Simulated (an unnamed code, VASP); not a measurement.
## Ti2Al5Ni3: VASP beside the unnamed code

INCAR

```
SYSTEM = Ti2Al5Ni3
PREC = Accurate ; ENCUT = 550
EDIFF = 1E-7 ; ISMEAR = 0
SIGMA = 0.1 ; LREAL = .FALSE.
LASPH = .TRUE. ; NELM = 120
ALGO = Normal ; ISIF = 3
LWAVE = .FALSE. ; LCHARG = .FALSE.
GGA = PE ; IBRION = 2
NSW = 100 ; EDIFFG = -0.01
GGA_COMPAT = .FALSE. ; NELMIN = 4
KPAR = 8
```

Contents of KPOINTS:

```
Automatic mesh
0
G
  14 14 4
  0 0 0
```

Contents of POSCAR:

```
Ti2Al5Ni3
1.0
    2.8348836950      0.0000000000      0.0000000000
    0.0000000000      2.8348836950      0.0000000000
    0.0000000000      0.0000000000     17.1009683012
Ti Al Ni
2 5 3
Direct
    0.5000000000      0.5000000000      0.3803832269
    0.5000000000      0.5000000000      0.6196167731
    0.0000000000      0.0000000000      0.9116658697
    0.0000000000      0.0000000000      0.0883341303
    0.0000000000      0.0000000000      0.2637255187
    0.0000000000      0.0000000000      0.5000000000
    0.0000000000      0.0000000000      0.7362744813
    0.5000000000      0.5000000000      0.0000000000
    0.5000000000      0.5000000000      0.1756072780
    0.5000000000      0.5000000000      0.8243927220
```

Input for the unnamed code:

```yaml
crystal:
  lattice:
    - [2.834883695, 0.0, 0.0]
    - [0.0, 2.834883695, 0.0]
    - [0.0, 0.0, 17.1009683012]
  atoms:
    - { symbol: Ti, position: [0.5, 0.5, 0.3803832269] }
    - { symbol: Ti, position: [0.5, 0.5, 0.6196167731] }
    - { symbol: Al, position: [0.0, 0.0, 0.9116658697] }
    - { symbol: Al, position: [0.0, 0.0, 0.0883341303] }
    - { symbol: Al, position: [0.0, 0.0, 0.2637255187] }
    - { symbol: Al, position: [0.0, 0.0, 0.5] }
    - { symbol: Al, position: [0.0, 0.0, 0.7362744813] }
    - { symbol: Ni, position: [0.5, 0.5, 0.0] }
    - { symbol: Ni, position: [0.5, 0.5, 0.175607278] }
    - { symbol: Ni, position: [0.5, 0.5, 0.824392722] }
basis:
  ecutwfc: 420
kpoints:
  mp_grid: { grid: [14, 14, 4] }
hamiltonian:
  xc: pbe
scf:
  occupations: { method: gaussian, width: 0.1 }
output:
  forces: true
  stress: true
  eigenvalues: true
  write_density: true
  write_potential: true
  elf: true
  volumetric_format: npy
relax:
  adjacent_minimum: "off"
  f_tol: 0.01
  max_steps: 80
  cell: { stress_tol: 0.05 }
```

Alike in both runs: task relaxation of cell and atoms; functional PBE; k mesh 14 × 14 × 4; occupations gaussian, width 0.1 eV; no spin polarisation.

|  | VASP | unnamed code |
| --- | --- | --- |
| version | VASP 6.6.1 | unnamed code |
| potentials or method | VASP PAW PBE potentials, release 64 (Ti_sv, Al, Ni) | scalar-relativistic, plane waves, PAW |
| plane-wave cutoff (eV) | 550 | 420 |
| valence electrons in the cell | 69 | 93 |

```csv
,VASP,unnamed code,unnamed code less VASP
"gap on the k mesh at the Fermi level, each at its own relaxed structure (eV)",none,none,-
relaxed volume (Å³/atom),13.76,13.76,+0.007
relaxed length of the cell vector where the two differ most in proportion (Å),16.838,16.848,+0.0099
```

A gap of «none» marks a metal or a gap that the smearing closes. VASP's potentials hold 69 valence electrons a cell and the unnamed code's 93, so a difference there can come from the potentials and not from the codes.

Run times:

|  | VASP | unnamed code |
| --- | --- | --- |
| wall time | not given | 9.9 min |
| run on | 8 cores (one MPI rank each) | 1 thread |
| processor | Intel Xeon Platinum 8259CL (Skylake/Cascade Lake) | Intel Xeon at 2.5 GHz (Skylake/Cascade Lake) |
| launch command | `mpirun -np 8 vasp_std > vasp.out` | `dft run input.yaml --threads 1 --pin off --max-ram 2560MiB --backend cpu --events-out ev --progress --plain --runs-dir out` |

Each time is that of a single run on a host shared with other jobs, which can slow it. The unnamed code's time covers its whole relaxation, of 6 steps. The unnamed code was a development build.
